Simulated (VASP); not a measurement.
# CuI (F-43m) in VASP: a series of runs

Runs on CuI. Level: r2SCAN. Tasks: single point, relaxation of cell and atoms.

All numbers are computed with VASP 6.6.1; they aren't measurements. Logs are shortened: lines on timing, memory, paths and dates and some standing lists are left out, and cuts for length are marked.

## (1) The cell of the first run

Symmetry: F-43m, No. 216, cubic system. The conventional cell has a = 5.792 Å, b = 5.792 Å, c = 5.792 Å, α = 90.00°, β = 90.00°, γ = 90.00°. Cu (site symmetry -43m) has 4 I at 2.51 Å within 3.3 Å. I (site symmetry -43m) has 4 Cu at 2.51 Å within 3.3 Å.

## (2) Single point, r2SCAN

Contents of POSCAR:

```
CuI
1.0
    2.8957560265      2.8957560265      0.0000000000
   -2.8957560265      2.8957560265      0.0000000000
    0.0000000000      2.8957560265      2.8957560265
Cu I
1 1
Direct
    0.7500000000      0.2500000000      0.5000000000
    0.0000000000      0.0000000000      0.0000000000
```

Contents of INCAR.step1:

```
PREC = Accurate
ENCUT = 520
ISMEAR = 0
SIGMA = 0.01
LREAL = False
LASPH = True
NELM = 80
NBANDS = 16
GGA = PE
ALGO = Normal
EDIFF = 1E-4
LWAVE = True
LCHARG = False
```

Contents of INCAR.step2:

```
PREC = Accurate
ENCUT = 520
EDIFF = 1E-7
ISMEAR = 0
SIGMA = 0.01
LREAL = False
LASPH = True
NELM = 80
ALGO = Normal
ISIF = 2
LWAVE = False
LCHARG = True
METAGGA = R2SCAN
LMIXTAU = True
LELF = True
LVHAR = True
NBANDS = 16
ISTART = 1
```

Contents of KPOINTS:

```
Automatic mesh
0
Gamma
  6 6 6
```

Potentials or basis: VASP PAW PBE potentials, release 64 (Cu, I).

Started as:

```bash
> cat potpaw_PBE.64/Cu/POTCAR potpaw_PBE.64/I/POTCAR > POTCAR
> cp INCAR.step1 INCAR
> mpirun -np 1 vasp_std > vasp.out
> cp INCAR.step2 INCAR
> mpirun -np 1 vasp_std > vasp.out
```

OUTCAR:

```text
PREC = Accurate
   ENCUT = 520
   EDIFF = 1E-7
   ISMEAR = 0
   LREAL = False
   LASPH = True
   NELM = 80
   ISIF = 2
   METAGGA = R2SCAN
   ISTART = 1

 ion  position               nearest neighbor table
   1  0.750  0.250  0.500-   2 2.51   2 2.51   2 2.51   2 2.51
   2  0.000  0.000  0.000-   1 2.51   1 2.51   1 2.51   1 2.51

  LATTYP: Found a face centered cubic cell.
 ALAT       =     5.7915120530

  Lattice vectors:

 A1 = (   0.0000000000,   2.8957560265,   2.8957560265)
 A2 = (   2.8957560265,   0.0000000000,   2.8957560265)
 A3 = (   2.8957560265,   2.8957560265,   0.0000000000)

Analysis of symmetry for initial positions (statically):
=====================================================================
 Subroutine PRICEL returns:
 Original cell was already a primitive cell.

 Routine SETGRP: Setting up the symmetry group for a
 face centered cubic supercell.

 Subroutine GETGRP returns: Found 24 space group operations
 (whereof 24 operations were pure point group operations)
 out of a pool of 48 trial point group operations.

The static configuration has the point symmetry T_d .

Analysis of symmetry for dynamics (positions and initial velocities):
=====================================================================
 Subroutine PRICEL returns:
 Original cell was already a primitive cell.

 Routine SETGRP: Setting up the symmetry group for a
 face centered cubic supercell.

 Subroutine GETGRP returns: Found 24 space group operations
 (whereof 24 operations were pure point group operations)
 out of a pool of 48 trial point group operations.

The dynamic configuration has the point symmetry T_d .

 Subroutine INISYM returns: Found 24 space group operations
 (whereof 24 operations are pure point group operations),
 and found     1 'primitive' translations

----------------------------------------------------------------------------------------

                                     Primitive cell

  volume of cell :      48.5642

  direct lattice vectors                    reciprocal lattice vectors
     2.895756026  2.895756026  0.000000000     0.172666480  0.172666480 -0.172666480
    -2.895756026  2.895756026  0.000000000    -0.172666480  0.172666480 -0.172666480
     0.000000000  2.895756026  2.895756026     0.000000000  0.000000000  0.345332960

  length of vectors
     4.095217446  4.095217446  4.095217446     0.299067116  0.299067116  0.345332960

  position of ions in fractional coordinates (direct lattice)
     0.750000000  0.250000000  0.500000000
     0.000000000  0.000000000  0.000000000

  ion indices of the primitive-cell ions
   primitive index   ion index
                 1           1
                 2           2

----------------------------------------------------------------------------------------

 KPOINTS: Automatic mesh

Automatic generation of k-mesh.
 Grid dimensions read from file:
 generate k-points for:    6    6    6

 Generating k-lattice:

  Cartesian coordinates                     Fractional coordinates (reciprocal lattice)
     0.028777747  0.028777747 -0.028777747     0.166666667  0.000000000  0.000000000
    -0.028777747  0.028777747 -0.028777747     0.000000000  0.166666667  0.000000000
     0.000000000  0.000000000  0.057555493     0.000000000  0.000000000  0.166666667

  Length of vectors
     0.049844519  0.049844519  0.057555493

  Shift w.r.t. Gamma in fractional coordinates (k-lattice)
     0.000000000  0.000000000  0.000000000

 Subroutine IBZKPT returns following result:
 ===========================================

 Found     16 irreducible k-points:

 Following reciprocal coordinates:
            Coordinates               Weight
  0.000000  0.000000  0.000000      1.000000
  0.166667  0.000000  0.000000      8.000000
  0.333333  0.000000  0.000000      8.000000
  0.500000  0.000000  0.000000      4.000000
  0.166667  0.166667  0.000000     12.000000
  0.333333  0.166667  0.000000     24.000000
[... 8 lines left out ...]
  0.500000  0.333333  0.166667     24.000000
  0.500000  0.500000  0.166667     12.000000
   k-points           NKPTS =     16   k-points in BZ     NKDIM =     16   number of bands    NBANDS=     16
   number of dos      NEDOS =    301   number of ions     NIONS =      2
   total plane-waves  NPLWV =  27000
   dimension x,y,z NGX =    30 NGY =   30 NGZ =   30
   dimension x,y,z NGXF=    60 NGYF=   60 NGZF=   60
   ions per type =               1   1
   NGX,Y,Z   is equivalent  to a cutoff of  12.18, 12.18, 12.18 a.u.
   NGXF,Y,Z  is equivalent  to a cutoff of  24.36, 24.36, 24.36 a.u.
 SYSTEM =  unknown system
   PREC   = accura    normal or accurate (medium, high low for compatibility)
   ISTART =      1    job   : 0-new  1-cont  2-samecut
   ICHARG =      0    charge: 1-file 2-atom 10-const
   ISPIN  =      1    spin polarized calculation?
   LNONCOLLINEAR =      F non collinear calculations
   LSORBIT =      F    spin-orbit coupling
   LASPH  =      T    aspherical Exc in radial PAW
   ENCUT  =  520.0 eV  38.22 Ry    6.18 a.u.   7.61  7.61  7.61*2*pi/ulx,y,z
   NELM   =     80;   NELMIN=  2; NELMDL=  0     # of ELM steps
   EDIFF  = 0.1E-06   stopping-criterion for ELM
   LREAL  =      F    real-space projection
   EDIFFG = 0.1E-05   stopping-criterion for IOM
   NSW    =      0    number of steps for IOM
   IBRION =     -1    ionic relax: 0-MD 1-quasi-New 2-CG
   NFREE  =      0    steps in history (QN), initial steepest desc. (CG)
   ISIF   =      2    stress and relaxation
   ISYM   =      2    0-nonsym 1-usesym 2-fastsym
   POTIM  = 0.5000    time-step for ionic-motion
   TEBEG  =    0.0;   TEEND  =   0.0 temperature during run
   PSTRESS=    0.0 pullay stress
   NELECT =      18.0000    total number of electrons
   NUPDOWN=      -1.0000    fix difference up-down
   EMIN   =  10.00;   EMAX   =-10.00  energy-range for DOS
   EFERMI =   0.00;   METHOD = LEGACY
   ISMEAR =     0;   SIGMA  =   0.01  broadening in eV -4-tet -1-fermi 0-gaus
   EFERMI_NEDOS =   21; number of points for ismear=-14 and -15
   IALGO  =     38    algorithm
   IMIX   =      4    mixing-type and parameters
     AMIX     =   0.40;   BMIX     =  1.00
     AMIX_MAG =   1.60;   BMIX_MAG =  1.00
  volume/ion in A,a.u.               =      24.28       163.86
  Fermi-wavevector in a.u.,A,eV,Ry     =   1.175963  2.222248 18.815350  1.382889
  Thomas-Fermi vector in A             =   2.312335
   LORBIT       =      0    0 simple, 1 ext, 2 COOP (PROOUT), +10 PAW based schemes
   METAGGA = R2SCAN    functional components
   LHFCALC =     F    Hartree Fock is set to
   AEXX    =    0.0000 exact exchange contribution
   IVDW    =     0    specifies the selected vdW correction
   LEPSILON=     F    determine dielectric tensor
   LRPA    =     F    only Hartree local field effects (RPA)
 non-spin polarized calculation
 Gauss-broadening in eV      SIGMA  =   0.01
  energy-cutoff  :      520.00
  volume of cell :       48.56
 maximum number of plane-waves:      1316
   NGX = 15   NGY = 15   NGZ = 15

 number of electron      17.9999988 magnetization

 Free energy of the ion-electron system (eV)
  ---------------------------------------------------
  ext. energy  EPLUGINS =         0.00000000
  ---------------------------------------------------
  free energy    TOTEN  =       -35.67561818 eV

  energy without entropy =      -35.67561818  energy(sigma->0) =      -35.67561818

 E-fermi :   5.9566     XC(G=0): -10.1440

 val. band max:        5.8723632570   @ k =   0.0000   0.0000   0.0000
 cond. band min:       7.9345675818   @ k =   0.0000   0.0000   0.0000
 fundamental gap:      2.0622043248
 Fermi energy:         5.9565747633

 k-point     1 :       0.0000    0.0000    0.0000
  band No.  band energies     occupation
      1      -9.4864      2.00000
      2       1.3680      2.00000
      3       1.3681      2.00000
      4       1.3682      2.00000
      5       3.3772      2.00000
      6       3.3773      2.00000
[... 8 lines left out ...]
     15      16.1211      0.00000
     16      16.1211      0.00000

 k-point     2 :       0.1667    0.0000    0.0000
  band No.  band energies     occupation
      1      -9.3070      2.00000
      2       0.8449      2.00000
      3       1.3872      2.00000
      4       1.3872      2.00000
      5       3.3644      2.00000
      6       3.3645      2.00000
[... 8 lines left out ...]
     15      15.0996      0.00000
     16      15.6372      0.00000

 k-point     3 :       0.3333    0.0000    0.0000
  band No.  band energies     occupation
      1      -8.9016      2.00000
      2      -0.2762      2.00000
      3       1.4159      2.00000
      4       1.4160      2.00000
      5       3.3771      2.00000
      6       3.3772      2.00000
[... 8 lines left out ...]
     15      15.7330      0.00000
     16      15.7330      0.00000

 k-point     4 :       0.5000    0.0000    0.0000
  band No.  band energies     occupation
      1      -8.6676      2.00000
      2      -0.8604      2.00000
      3       1.4247      2.00000
      4       1.4248      2.00000
      5       3.4114      2.00000
      6       3.4115      2.00000
[... 8 lines left out ...]
     15      17.6773      0.00000
     16      17.6773      0.00000
[... 172 lines left out ...]
 k-point    14 :       0.3333    0.3333    0.1667
  band No.  band energies     occupation
      1      -8.6162      2.00000
      2      -0.2747      2.00000
      3       0.8406      2.00000
      4       1.3647      2.00000
      5       3.2900      2.00000
      6       3.3944      2.00000
[... 8 lines left out ...]
     15      17.9525      0.00000
     16      19.1852      0.00000

 k-point    15 :       0.5000    0.3333    0.1667
  band No.  band energies     occupation
      1      -8.4540      2.00000
      2      -0.3335      2.00000
      3       0.4765      2.00000
      4       1.3265      2.00000
      5       3.2392      2.00000
      6       3.3710      2.00000
[... 8 lines left out ...]
     15      18.1665      0.00000
     16      18.8713      0.00000

 k-point    16 :       0.5000    0.5000    0.1667
  band No.  band energies     occupation
      1      -8.3785      2.00000
      2      -0.4550      2.00000
      3       0.6583      2.00000
      4       1.2300      2.00000
      5       3.2727      2.00000
      6       3.3163      2.00000
[... 8 lines left out ...]
     15      18.5123      0.00000
     16      19.2610      0.00000

------------------------ aborting loop because EDIFF is reached ----------------------------------------

  FORCE on cell =-STRESS in cart. coord.  units (eV):
  Direction    XX          YY          ZZ          XY          YZ          ZX
  --------------------------------------------------------------------------------------
  -------------------------------------------------------------------------------------
  Total        2.0992365      2.0992365      2.0992365      0.0000000     -0.0000000      0.0000000
  in kB       69.2557839     69.2557839     69.2557839      0.0000000     -0.0000000      0.0000000
  external PRESSURE =      69.2557839 kB  Pullay stress =       0.0000000 kB

 VOLUME and BASIS-vectors are now :
 -----------------------------------------------------------------------------
  energy-cutoff  :      520.00
  volume of cell :       48.56
      direct lattice vectors                 reciprocal lattice vectors
     2.895756026  2.895756026  0.000000000     0.172666480  0.172666480 -0.172666480
    -2.895756026  2.895756026  0.000000000    -0.172666480  0.172666480 -0.172666480
     0.000000000  2.895756026  2.895756026     0.000000000  0.000000000  0.345332960

 POSITION                                       TOTAL-FORCE (eV/Angst)
 -----------------------------------------------------------------------------------
      1.44788      4.34363      1.44788         0.000000     -0.000000      0.000000
      0.00000      0.00000      0.00000        -0.000000      0.000000      0.000000
 -----------------------------------------------------------------------------------
    total drift:                                0.000030      0.000000     -0.000000

  FREE ENERGIE OF THE ION-ELECTRON SYSTEM (eV)
  ---------------------------------------------------
  free  energy   TOTEN  =       -35.6756181822 eV

  energy  without entropy=      -35.6756181822  energy(sigma->0) =      -35.67561818
```

Wall time 40 s (1 thread of Intel Xeon 8481C, shared host); peak memory 0.18 GiB.

What came out:

- Free energy: -35.6756 eV
- Pressure: 6.9 GPa
- Band gap on the k mesh: 2.06 eV

Levels at points of the mesh, in eV from the valence-band top:
```csv
k point,band 6,band 7,band 8,band 9,band 10,band 11,band 12,band 13
"(0.00, 0.00, 0.00)",-2.50,0.00,0.00,0.00,2.06,5.05,5.05,5.05
"(0.50, 0.00, 0.00)",-2.46,-2.41,-0.97,-0.97,2.66,5.62,5.62,7.89
"(0.50, 0.50, 0.00)",-2.39,-2.38,-2.06,-2.06,2.65,3.05,10.92,11.16
```

Caveat: the cell stands under pressure; the PAW data sets were made with another functional, which shifts forces and pressure a little; spin-orbit coupling is left out, which moves the levels of the heavy elements.

(Continued in part 2 of 2.)
